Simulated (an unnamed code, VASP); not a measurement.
Given: the input of a run of VASP 6.6.1 on WS2.

File INCAR:

```
ALGO = Normal ; EDIFF = 1E-6
ENCUT = 520 ; GGA = PE
ISIF = 2 ; ISMEAR = -1
LASPH = T ; LCHARG = F
LREAL = F ; LWAVE = F
NBANDS = 35 ; NELM = 80
PREC = Accurate ; SIGMA = 0.05
```

Contents of KPOINTS:

```
k-points
0
Gamma
  10 10 2
```

The input POSCAR:

```
WS2
1.0
    3.1832085602      0.0000000000      0.0000000000
   -1.5916042801      2.7567394786      0.0000000000
    0.0000000000      0.0000000000     23.6687632500
W S
2 4
Direct
    0.6609440000      0.3467750000      0.3622450000
    0.3378460000      0.6755570000      0.6365950000
    0.6843700000      0.3307600000      0.7038540000
    0.3267920000      0.6665940000      0.4269580000
    0.6686720000      0.3323760000      0.5706840000
    0.3294180000      0.6625740000      0.2973560000
```

Potentials or basis: VASP PAW PBE potentials, release 64 (W_sv, S).

Run with:

```bash
$ cat potpaw_PBE.64/W_sv/POTCAR potpaw_PBE.64/S/POTCAR > POTCAR
$ mpirun -np 1 vasp_std > vasp.out
```

Question: Translate it to the unnamed code. Potentials there: all-electron LAPW, scalar-relativistic.

Answer: As run (the cutoff follows the program's own potentials):

File input.yaml:

```yaml
crystal:
  lattice:
    - [3.1832085602, 0.0, 0.0]
    - [-1.5916042801, 2.7567394786, 0.0]
    - [0.0, 0.0, 23.66876325]
  atoms:
    - { symbol: W, position: [0.660944, 0.346775, 0.362245] }
    - { symbol: W, position: [0.337846, 0.675557, 0.636595] }
    - { symbol: S, position: [0.68437, 0.33076, 0.703854] }
    - { symbol: S, position: [0.326792, 0.666594, 0.426958] }
    - { symbol: S, position: [0.668672, 0.332376, 0.570684] }
    - { symbol: S, position: [0.329418, 0.662574, 0.297356] }
kpoints:
  mp_grid: { grid: [10, 10, 2] }
scf:
  occupations: { method: fermi_dirac, width: 0.05 }
hamiltonian:
  xc: pbe
  pseudopotentials: { kind: all_electron, lapw: { basis_error: 0.001 } }
output:
  forces: true
  stress: true
  eigenvalues: true
  populations: true
```

Potentials or basis: all-electron LAPW, scalar-relativistic.

Command:

```sh
$ dft run input.yaml --threads 4 --pin off --max-ram 12288MiB --backend cpu --events-out ev --progress --plain --runs-dir out
```

Both were run:

|  | VASP | unnamed code | unnamed code less VASP |
| --- | --- | --- | --- |
| gap on the k mesh at the Fermi level (eV) | 1.54 | 1.53 | -0.012 |
| least direct gap on the mesh (eV) | 2.00 | 1.99 | -0.005 |
| rms of the force components (eV/Å) | 0.524 | 0.524 | +0.0002 |

Atom by atom the forces differ by 0.001 eV/Å (rms over components). The unnamed code ran all-electron here, and VASP with PAW potentials.

Spin-orbit coupling is off throughout.

How long it took:

|  | VASP | unnamed code |
| --- | --- | --- |
| wall time | not given | 8.2 min |
| run on | 1 core | 4 threads |
| processor | Intel Xeon 6975P-C (Granite Rapids) | Intel Xeon at 2.5 GHz (Skylake/Cascade Lake) |
| launch command | `mpirun -np 1 vasp_std > vasp.out` | `dft run input.yaml --threads 4 --pin off --max-ram 12288MiB --backend cpu --events-out ev --progress --plain --runs-dir out` |

Each run was timed once on a host shared with other jobs, which can slow it. A time includes anything else that the run computed. The unnamed code was a development build.
